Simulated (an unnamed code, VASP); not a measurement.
OsBr3: VASP beside the unnamed code

INCAR

```
SYSTEM = OsBr3
PREC = Accurate
ENCUT = 520
EDIFF = 1E-7
ISMEAR = 0
SIGMA = 0.05
LREAL = .FALSE.
LASPH = .TRUE.
NELM = 150
ALGO = Normal
ISIF = 2
LWAVE = .FALSE.
LCHARG = .FALSE.
ISPIN = 2
MAGMOM = 2.65 0.17 0.17 0.17
LORBIT = 11
LMAXMIX = 4
LDAU = .TRUE.
LDAUTYPE = 2
LDAUL = 2 -1
LDAUU = 2 0
LDAUJ = 0 0
LDAUPRINT = 1
GGA = PE
NBANDS = 26
```

File KPOINTS:

```
regular mesh
0
G
  6 6 6
  0 0 0
```

Contents of POSCAR:

```
OsBr3
1.0
    5.2414132391      0.0000000000      0.0000000000
    0.0000000000      5.2414132391      0.0000000000
    0.0000000000      0.0000000000      5.2414132391
Os Br
1 3
Direct
    0.0000000000      0.0000000000      0.0000000000
    0.5000000000      0.0000000000      0.0000000000
    0.0000000000      0.0000000000      0.5000000000
    0.0000000000      0.5000000000      0.0000000000
```

Input for the unnamed code:

```yaml
crystal:
  lattice:
    - [5.2414132391, 0.0, 0.0]
    - [0.0, 5.2414132391, 0.0]
    - [0.0, 0.0, 5.2414132391]
  atoms:
    - { symbol: Os, position: [0.0, 0.0, 0.0], spin: 2.47 }
    - { symbol: Br, position: [0.5, 0.0, 0.0] }
    - { symbol: Br, position: [0.0, 0.0, 0.5] }
    - { symbol: Br, position: [0.0, 0.5, 0.0] }
basis:
  ecutwfc: 420
  ecutrho_ratio: 4
kpoints:
  mp_grid: { grid: [6, 6, 6] }
hamiltonian:
  xc: pbe
  hubbard:
    sites:
      - { species: Os, l: d, u_eff: 2.0, starting_ns: start.occupation_matrices }
    ns_hold: { iters: 6 }
scf:
  occupations: { method: gaussian, width: 0.05 }
  lower_state_search: "off"
output:
  forces: true
  stress: true
  eigenvalues: true
  populations: true
  hubbard: { sites: [{ species: Os, l: d }] }
magnetization:
  spin_polarized: true
```

Alike in both runs: task single point; functional PBE; k mesh 6 × 6 × 6; occupations gaussian, width 0.05 eV; collinear spin; Hubbard terms Os d U = 2.0 eV.

|  | VASP | unnamed code |
| --- | --- | --- |
| version | VASP 6.6.1 | unnamed code |
| potentials or method | VASP PAW PBE potentials, release 64 (Os, Br) | scalar-relativistic, plane waves, PAW |
| plane-wave cutoff (eV) | 520 | 420 |
| valence electrons in the cell | 29 | 37 |

```tsv
	VASP	unnamed code	unnamed code less VASP
gap on the k mesh at the Fermi level (eV)	none	none	-
pressure (GPa)	-1.3	-1.3	+0.02
net moment per atom (μB)	0.88	0.87	-0.001
size of the moment on the site where the two differ most (μB)	3.08	2.41	-0.674
```

Site moments also hang on the region over which each program counts them. The programs project onto different local orbitals, so the same U acts differently, and such runs can settle in different states. A gap of «none» marks a metal or a gap that the smearing closes. VASP's potentials hold 29 valence electrons a cell and the unnamed code's 37, so a difference there can come from the potentials and not from the codes. The unnamed code's warnings: filled band counts differ across k points.

Neither program's run includes spin-orbit coupling.

Time and hardware:

|  | VASP | unnamed code |
| --- | --- | --- |
| wall time | not given | 7.3 s |
| run on | 1 core | 2 threads |
| processor | Intel Xeon 6975P-C (Granite Rapids) | Arm Neoverse V2 |
| launch command | `mpirun -np 1 vasp_std > vasp.out` | `dft run input.yaml --threads 2 --pin off --max-ram 2662MiB --backend cpu --events-out ev --progress --plain --runs-dir out` |

Each time is that of a single run on a shared host, so it is rough. A run may also have computed things that aren't shown. The unnamed code was a development build. These times show the scale of the cost.
